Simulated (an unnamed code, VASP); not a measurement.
Zn in VASP and in the unnamed code

```
Zn
1.0
     2.73935    0.00000    0.00000
    -1.36968    2.37235    0.00000
     0.00000    0.00000    8.70313
Zn
4
Direct
  0.00000 0.00000 0.00000
  0.33333 0.66667 0.25000
  0.00000 0.00000 0.50000
  0.66667 0.33333 0.75000
```

Alike in both runs: functional r2SCAN; k mesh 12 × 12 × 4; occupations gaussian, width 0.1 eV; no spin polarisation.

The unnamed code relaxed the structure, and its values are those at the end. VASP's run is a single point on that final structure, the one shown.

|  | VASP | unnamed code |
| --- | --- | --- |
| version | VASP 6.6.1 | unnamed code |
| potentials or method | VASP PAW PBE potentials, release 64 (Zn) | scalar-relativistic, plane waves, PAW |
| plane-wave cutoff (eV) | 520 | 500 |
| valence electrons in the cell | 48 | 48 |

VASP gave:

- gap on the k mesh at the Fermi level (eV): none
- pressure (GPa): 0.7

Problem. Which values does the unnamed code return?

Solution. gap on the k mesh at the Fermi level (eV): none; pressure (GPa): 0.2.

VASP's potentials were made for PBE, not for r2SCAN. A gap of «none» marks a metal or a gap that the smearing closes. The functional is the same, so the differences come from potentials, cutoffs and numerics.

How long it took:

- unnamed code: 155 s of wall time on 1 thread of an Intel Xeon at 2.5 GHz (Skylake/Cascade Lake), started by `dft run input.yaml --threads 1 --pin off --max-ram 2560MiB --backend cpu --events-out ev --progress --plain --runs-dir out`.

Each run was timed once on a host shared with other jobs, which can slow it. The unnamed code's time covers its whole relaxation, of 8 steps. The unnamed code was a development build. These times show the scale of the cost.
